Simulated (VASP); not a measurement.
A run of VASP 6.6.1 is set up as follows.

INCAR

```
SYSTEM = Ag3Sb2
ALGO     = Normal         ! electronic algorithm
EDIFF    = 1E-6           ! SCF threshold, eV
ENCUT    = 520            ! plane-wave cutoff, eV
GGA      = PE             ! functional
ISIF     = 2              ! what is computed and relaxed
ISMEAR   = 0              ! smearing method
LASPH    = .True.         ! aspherical terms in the spheres
LCHARG   = .False.        ! write CHGCAR
LREAL    = .False.        ! projectors in reciprocal space
LWAVE    = .False.        ! write WAVECAR
NBANDS   = 54             ! bands
NELM     = 60             ! most SCF steps
PREC     = Accurate       ! precision mode
SIGMA    = 0.2            ! smearing width, eV
```

KPOINTS

```
k-points
0
Gamma
  3 3 3
  0 0 0
```

File POSCAR:

```
Ag3Sb2
1.0
    6.3746951958      0.0000000000      0.0000000000
    0.0000000000      6.3746951958      0.0000000000
    0.0000000000      0.0000000000      6.5427009009
Ag Sb
6 4
Direct
    0.7690503197      0.7690503197      0.2581542540
    0.2309496803      0.2309496803      0.2581542540
    0.2309496803      0.7690503197      0.7581542540
    0.7690503197      0.2309496803      0.7581542540
    0.5000000000      0.5000000000      0.5057662140
    0.5000000000      0.5000000000      1.0057662140
    0.0000000000      0.5000000000      0.0081783440
    0.5000000000      0.0000000000      0.5081783440
    0.0000000000      0.5000000000      0.5081783440
    0.5000000000      0.0000000000      0.0081783440
```

Potentials or basis: VASP PAW PBE potentials, release 64 (Ag, Sb).

Run with:

```bash
$ cat potpaw_PBE.64/Ag/POTCAR potpaw_PBE.64/Sb/POTCAR > POTCAR
$ mpirun -np 1 vasp_std > vasp.out
```

Task: What does it give for the largest force?

Result: 0.027 eV/Å.

Task: Predict the band gap on the k mesh.

Result: Zero (bands 43 and 44 overlap by 0.89 eV).

Task: Predict the pressure.

Result: -0.2 GPa.

Stress tensor (GPa, compression positive):
```
-0.25  0.00  0.00
 0.00 -0.25  0.00
 0.00  0.00  0.03
```

Caveat: spin-orbit coupling is left out, which moves the levels of the heavy elements.

Timing: the PBE single point behind this (10 atoms in its input) took 54 s (wall time) on one MPI rank of AMD EPYC 9R45 (Zen 5). The host was shared with other jobs.
